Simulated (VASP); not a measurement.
# GaSb in VASP: a series of runs

The runs below take GaSb through single point, with PBE+D3(BJ).

All numbers are computed with VASP 6.6.1; they aren't measurements. Logs are shortened: lines on timing, memory, paths and dates and some standing lists are left out, and cuts for length are marked.

## 1. The cell of the first run

The cell holds a slab with vacuum, 4 atoms: a = 4.349 Å, b = 4.349 Å, c = 18.910 Å, α = 90.00°, β = 90.00°, γ = 120.00°.

## 2. Single point, PBE+D3(BJ) (layers slid over each other)

File INCAR:

```
PREC = Accurate
ENCUT = 400
EDIFF = 1E-6
ISMEAR = 0
SIGMA = 0.05
LREAL = False
LASPH = True
NELM = 120
ALGO = Normal
ISIF = 2
LWAVE = False
LCHARG = True
LDIPOL = True
IDIPOL = 3
DIPOL = 0.5 0.5 0.392
GGA = PE
IVDW = 12
LELF = True
LVHAR = True
LVACPOTAV = True
NBANDS = 26
GGA_COMPAT = False
NELMDL = -8
```

File KPOINTS:

```
Automatic mesh
0
Gamma
  6 6 1
```

File POSCAR:

```
GaSb
1.0
    4.3491655207      0.0000000000      0.0000000000
   -2.1745827604      3.7664878262      0.0000000000
    0.0000000000      0.0000000000     18.9102906451
Ga Sb
2 2
Direct
    0.3333333333      0.6666666667      0.2752546442
    0.3333333333      1.6666666667      0.5452211623
    0.6666666667      0.3333333333      0.2379656709
    0.6666666667      1.3333333333      0.5079321890
```

Potentials or basis: VASP PAW PBE potentials, release 64 (Ga_d, Sb).

Launch:

```console
$ cat potpaw_PBE.64/Ga_d/POTCAR potpaw_PBE.64/Sb/POTCAR > POTCAR
$ mpirun -np 1 vasp_std > vasp.out
```

OUTCAR:

```text
PREC = Accurate
   ENCUT = 400
   EDIFF = 1E-6
   ISMEAR = 0
   LREAL = False
   LASPH = True
   NELM = 120
   ISIF = 2
   GGA = PE
   IVDW = 12
   NELMDL = -8
 IVDW          = 12

 ion  position               nearest neighbor table
   1  0.333  0.667  0.275-   3 2.61   3 2.61   3 2.61
   2  0.333  0.667  0.545-   4 2.61   4 2.61   4 2.61
   3  0.667  0.333  0.238-   1 2.61   1 2.61   1 2.61
   4  0.667  0.333  0.508-   2 2.61   2 2.61   2 2.61

  LATTYP: Found a hexagonal cell.
 ALAT       =     4.3491655207
 C/A-ratio  =     4.3480273526

  Lattice vectors:

 A1 = (   4.3491655207,   0.0000000000,   0.0000000000)
 A2 = (  -2.1745827604,   3.7664878262,   0.0000000000)
 A3 = (   0.0000000000,   0.0000000000,  18.9102906451)

Analysis of symmetry for initial positions (statically):
=====================================================================
 Subroutine PRICEL returns:
 Original cell was already a primitive cell.

 Routine SETGRP: Setting up the symmetry group for a
 hexagonal supercell.

 Subroutine GETGRP returns: Found  6 space group operations
 (whereof  6 operations were pure point group operations)
 out of a pool of 24 trial point group operations.

The static configuration has the point symmetry C_3v.

Analysis of symmetry for dynamics (positions and initial velocities):
=====================================================================
 Subroutine PRICEL returns:
 Original cell was already a primitive cell.

 Routine SETGRP: Setting up the symmetry group for a
 hexagonal supercell.

 Subroutine GETGRP returns: Found  6 space group operations
 (whereof  6 operations were pure point group operations)
 out of a pool of 24 trial point group operations.

The dynamic configuration has the point symmetry C_3v.

 Subroutine INISYM returns: Found  6 space group operations
 (whereof  6 operations are pure point group operations),
 and found     1 'primitive' translations

----------------------------------------------------------------------------------------

                                     Primitive cell

  volume of cell :     309.7710

  direct lattice vectors                    reciprocal lattice vectors
     4.349165521  0.000000000  0.000000000     0.229929166  0.132749666  0.000000000
    -2.174582760  3.766487826  0.000000000     0.000000000  0.265499332  0.000000000
     0.000000000  0.000000000 18.910290645     0.000000000  0.000000000  0.052881260

  length of vectors
     4.349165521  4.349165521 18.910290645     0.265499332  0.265499332  0.052881260

  position of ions in fractional coordinates (direct lattice)
     0.333333333  0.666666667  0.275254644
     0.333333333  0.666666667  0.545221162
     0.666666667  0.333333333  0.237965671
     0.666666667  0.333333333  0.507932189

  ion indices of the primitive-cell ions
   primitive index   ion index
                 1           1
                 2           2
                 3           3
                 4           4

----------------------------------------------------------------------------------------

 KPOINTS: Automatic mesh

Automatic generation of k-mesh.
 Grid dimensions read from file:
 generate k-points for:    6    6    1

 Generating k-lattice:

  Cartesian coordinates                     Fractional coordinates (reciprocal lattice)
     0.038321528  0.022124944  0.000000000     0.166666667 -0.000000000  0.000000000
     0.000000000  0.044249889  0.000000000     0.000000000  0.166666667  0.000000000
     0.000000000  0.000000000  0.052881260     0.000000000  0.000000000  1.000000000

  Length of vectors
     0.044249889  0.044249889  0.052881260

  Shift w.r.t. Gamma in fractional coordinates (k-lattice)
     0.000000000  0.000000000  0.000000000

 Subroutine IBZKPT returns following result:
 ===========================================

 Found      7 irreducible k-points:

 Following reciprocal coordinates:
            Coordinates               Weight
  0.000000  0.000000  0.000000      1.000000
  0.166667 -0.000000  0.000000      6.000000
  0.333333 -0.000000  0.000000      6.000000
  0.500000 -0.000000  0.000000      3.000000
  0.166667  0.166667  0.000000      6.000000
  0.333333  0.166667  0.000000     12.000000
  0.333333  0.333333  0.000000      2.000000
   k-points           NKPTS =      7   k-points in BZ     NKDIM =      7   number of bands    NBANDS=     26
   number of dos      NEDOS =    301   number of ions     NIONS =      4
   total plane-waves  NPLWV =  98784
   dimension x,y,z NGX =    28 NGY =   28 NGZ =  126
   dimension x,y,z NGXF=    56 NGYF=   56 NGZF=  252
   ions per type =               2   2
   NGX,Y,Z   is equivalent  to a cutoff of  10.70, 10.70, 11.08 a.u.
   NGXF,Y,Z  is equivalent  to a cutoff of  21.41, 21.41, 22.15 a.u.
 SYSTEM =  unknown system
   PREC   = accura    normal or accurate (medium, high low for compatibility)
   ISTART =      0    job   : 0-new  1-cont  2-samecut
   ICHARG =      2    charge: 1-file 2-atom 10-const
   ISPIN  =      1    spin polarized calculation?
   LNONCOLLINEAR =      F non collinear calculations
   LSORBIT =      F    spin-orbit coupling
   LASPH  =      T    aspherical Exc in radial PAW
   ENCUT  =  400.0 eV  29.40 Ry    5.42 a.u.   7.09  7.09 30.84*2*pi/ulx,y,z
   NELM   =    120;   NELMIN=  2; NELMDL= -8     # of ELM steps
   EDIFF  = 0.1E-05   stopping-criterion for ELM
   LREAL  =      F    real-space projection
[... 7 lines left out ...]
   TEBEG  =    0.0;   TEEND  =   0.0 temperature during run
   PSTRESS=    0.0 pullay stress
   NELECT =      36.0000    total number of electrons
   NUPDOWN=      -1.0000    fix difference up-down
   EMIN   =  10.00;   EMAX   =-10.00  energy-range for DOS
   EFERMI =   0.00;   METHOD = LEGACY
   ISMEAR =     0;   SIGMA  =   0.05  broadening in eV -4-tet -1-fermi 0-gaus
   EFERMI_NEDOS =   21; number of points for ismear=-14 and -15
   IALGO  =     38    algorithm
   IMIX   =      4    mixing-type and parameters
     AMIX     =   0.40;   BMIX     =  1.00
     AMIX_MAG =   1.60;   BMIX_MAG =  1.00
  volume/ion in A,a.u.               =      77.44       522.61
  Fermi-wavevector in a.u.,A,eV,Ry     =   0.798906  1.509713  8.683919  0.638250
  Thomas-Fermi vector in A             =   1.905907
   LORBIT       =      0    0 simple, 1 ext, 2 COOP (PROOUT), +10 PAW based schemes
   GGA     = PE    functional components
   LHFCALC =     F    Hartree Fock is set to
   AEXX    =    0.0000 exact exchange contribution
   IVDW    =    12    specifies the selected vdW correction
   LEPSILON=     F    determine dielectric tensor
   LRPA    =     F    only Hartree local field effects (RPA)
 non-spin polarized calculation
 Gauss-broadening in eV      SIGMA  =   0.05
  energy-cutoff  :      400.00
  volume of cell :      309.77
 maximum number of plane-waves:      5661
   NGX = 15   NGY = 15   NGZ = 61

 number of electron      35.9999999 magnetization

 dipolmoment           0.000000      0.000000     -0.086817 electrons x Angstroem

 Free energy of the ion-electron system (eV)
  ---------------------------------------------------
  ext. energy  EPLUGINS =         0.00000000
  ---------------------------------------------------
  free energy    TOTEN  =       -13.16134434 eV

  energy without entropy =      -13.16134434  energy(sigma->0) =      -13.16134434

 E-fermi :  -1.0325     XC(G=0):  -4.3143

 val. band max:       -1.2359677381   @ k =   0.3333   0.3333   0.0000
 cond. band min:      -0.8337707227   @ k =   0.0000   0.0000   0.0000
 fundamental gap:      0.4021970153
 Fermi energy:        -1.0324560899

 k-point     1 :       0.0000    0.0000    0.0000
  band No.  band energies     occupation
      1     -16.3223      2.00000
      2     -16.2675      2.00000
      3     -16.2675      2.00000
      4     -16.2038      2.00000
      5     -16.2038      2.00000
      6     -15.8704      2.00000
[... 18 lines left out ...]
     25       2.9300      0.00000
     26       2.9300      0.00000

 k-point     2 :       0.1667   -0.0000    0.0000
  band No.  band energies     occupation
      1     -16.3179      2.00000
      2     -16.2714      2.00000
      3     -16.2676      2.00000
      4     -16.2062      2.00000
      5     -16.1995      2.00000
      6     -15.8659      2.00000
[... 18 lines left out ...]
     25       3.3479      0.00000
     26       3.3790      0.00000

 k-point     3 :       0.3333   -0.0000    0.0000
  band No.  band energies     occupation
      1     -16.3087      2.00000
      2     -16.2798      2.00000
      3     -16.2680      2.00000
      4     -16.2113      2.00000
      5     -16.1909      2.00000
      6     -15.8566      2.00000
[... 18 lines left out ...]
     25       4.5373      0.00000
     26       4.7792      0.00000

 k-point     4 :       0.5000   -0.0000    0.0000
  band No.  band energies     occupation
      1     -16.3035      2.00000
      2     -16.2845      2.00000
      3     -16.2682      2.00000
      4     -16.2138      2.00000
      5     -16.1864      2.00000
      6     -15.8512      2.00000
[... 18 lines left out ...]
     25       4.7678      0.00000
     26       5.0507      0.00000

 k-point     5 :       0.1667    0.1667    0.0000
  band No.  band energies     occupation
      1     -16.3108      2.00000
      2     -16.2773      2.00000
      3     -16.2683      2.00000
      4     -16.2096      2.00000
      5     -16.1935      2.00000
      6     -15.8587      2.00000
[... 18 lines left out ...]
     25       3.6170      0.00000
     26       4.1461      0.00000

 k-point     6 :       0.3333    0.1667    0.0000
  band No.  band energies     occupation
      1     -16.3021      2.00000
      2     -16.2845      2.00000
      3     -16.2693      2.00000
      4     -16.2129      2.00000
      5     -16.1877      2.00000
      6     -15.8499      2.00000
[... 18 lines left out ...]
     25       4.2949      0.00000
     26       4.8983      0.00000

 k-point     7 :       0.3333    0.3333    0.0000
  band No.  band energies     occupation
      1     -16.2951      2.00000
      2     -16.2899      2.00000
      3     -16.2705      2.00000
      4     -16.2133      2.00000
      5     -16.1869      2.00000
      6     -15.8432      2.00000
[... 18 lines left out ...]
     25       4.5799      0.00000
     26       4.9295      0.00000

------------------------ aborting loop because EDIFF is reached ----------------------------------------

 Edisp (eV)   -0.70146

 E8    (eV) :    -0.3356

  FORCE on cell =-STRESS in cart. coord.  units (eV):
  Direction    XX          YY          ZZ          XY          YZ          ZX
  --------------------------------------------------------------------------------------
  -------------------------------------------------------------------------------------
  Total      -0.16688    -0.16688    -0.43212     0.00000     0.00000     0.00000
  in kB      -0.86312    -0.86312    -2.23498     0.00000     0.00000     0.00000
  external pressure =       -1.32 kB  Pullay stress =        0.00 kB

 VOLUME and BASIS-vectors are now :
 -----------------------------------------------------------------------------
  energy-cutoff  :      400.00
  volume of cell :      309.77
      direct lattice vectors                 reciprocal lattice vectors
     4.349165521  0.000000000  0.000000000     0.229929166  0.132749666  0.000000000
    -2.174582760  3.766487826  0.000000000     0.000000000  0.265499332  0.000000000
     0.000000000  0.000000000 18.910290645     0.000000000  0.000000000  0.052881260

 POSITION                                       TOTAL-FORCE (eV/Angst)
 -----------------------------------------------------------------------------------
     -0.00000      2.51099      5.20515        -0.000000     -0.000000      0.070900
     -0.00000      2.51099     10.31029         0.000000     -0.000000      0.022287
      2.17458      1.25550      4.50000        -0.000000     -0.000000      0.001314
      2.17458      1.25550      9.60515         0.000000      0.000000     -0.094502
 -----------------------------------------------------------------------------------
    total drift:                               -0.000004      0.000000      0.001234

  FREE ENERGIE OF THE ION-ELECTRON SYSTEM (eV)
  ---------------------------------------------------
  free  energy   TOTEN  =       -13.8628066274 eV

  energy  without entropy=      -13.8628066272  energy(sigma->0) =      -13.86280663

 vacuum level on the upper side and lower side of the slab         2.908         3.867
```

Wall time 73 s (1 thread of Intel Xeon 8481C, shared host); peak memory 0.31 GiB.

What came out:

```yaml
Free_energy: -13.8628 eV
Largest_force: 0.095 eV/Å
Band_gap_on_the_k_mesh: 0.40 eV (least direct gap 0.45 eV)
Dispersion_energy_per_atom: -0.175 eV
```

Forces on the atoms (eV/Å):
```
Ga   0.000  0.000  0.071
Ga   0.000  0.000  0.022
Sb   0.000  0.000  0.001
Sb   0.000  0.000 -0.095
```

Caveat: the cell differs from its parent crystal (layers slid over each other); semilocal functionals underestimate gaps, and a narrow one can read as zero; spin-orbit coupling is left out, which moves the levels of the heavy elements.

## 3. Single point, PBE+D3(BJ) (layers slid over each other)

File INCAR:

```
SYSTEM = GaSb
PREC     = Accurate       ! precision mode
ENCUT    = 400            ! plane-wave cutoff, eV
EDIFF    = 1E-6           ! SCF threshold, eV
ISMEAR   = 0              ! smearing method
SIGMA    = 0.05           ! smearing width, eV
LREAL    = .FALSE.        ! projectors in reciprocal space
LASPH    = .TRUE.         ! aspherical terms in the spheres
NELM     = 120            ! most SCF steps
ALGO     = Normal         ! electronic algorithm
ISIF     = 2              ! what is computed and relaxed
LWAVE    = .FALSE.        ! write WAVECAR
LCHARG   = .FALSE.        ! write CHGCAR
LDIPOL   = .TRUE.       
IDIPOL   = 3            
DIPOL    = 0.5 0.5 0.392
GGA      = PE             ! functional
IVDW     = 12             ! dispersion correction
NBANDS   = 26             ! bands
GGA_COMPAT= .FALSE.      
NELMDL   = -8
```

File KPOINTS:

```
regular mesh
0
G
  6 6 1
  0 0 0
```

File POSCAR:

```
GaSb
1.0
    4.3491655207      0.0000000000      0.0000000000
   -2.1745827604      3.7664878262      0.0000000000
    0.0000000000      0.0000000000     18.9102906451
Ga Sb
2 2
Direct
    0.3333333333      0.6666666667      0.2752546442
    0.6666666667      1.3333333333      0.5452211623
    0.6666666667      0.3333333333      0.2379656709
    1.0000000000      1.0000000000      0.5079321890
```

Potentials or basis: VASP PAW PBE potentials, release 64 (Ga_d, Sb).

Launch:

```console
$ cat potpaw_PBE.64/Ga_d/POTCAR potpaw_PBE.64/Sb/POTCAR > POTCAR
$ mpirun -np 1 vasp_std > vasp.out
```

Wall time 2.6 min (1 thread of Intel Xeon 8481C, shared host); peak memory 0.3 GiB.

Results (log left out):

```yaml
Free_energy: -13.8788 eV
Largest_force: 0.110 eV/Å
Band_gap_on_the_k_mesh: 0.48 eV
Dispersion_energy_per_atom: -0.175 eV
```

Forces on the atoms (eV/Å):
```
Ga   0.000  0.000  0.091
Ga   0.000  0.000 -0.002
Sb   0.000  0.000  0.022
Sb   0.000  0.000 -0.110
```

Levels at points of the mesh, in eV from the valence-band top:
```csv
k point,band 15,band 16,band 17,band 18,band 19,band 20,band 21,band 22
"(0.00, 0.00, 0.00)",-0.44,-0.44,0.00,0.00,0.48,0.93,2.38,3.53
"(0.50, 0.00, 0.00)",-1.78,-1.34,-1.06,-0.58,0.75,1.34,1.87,2.35
```

Caveat: the cell differs from its parent crystal (layers slid over each other); semilocal functionals underestimate gaps, and a narrow one can read as zero; spin-orbit coupling is left out, which moves the levels of the heavy elements.
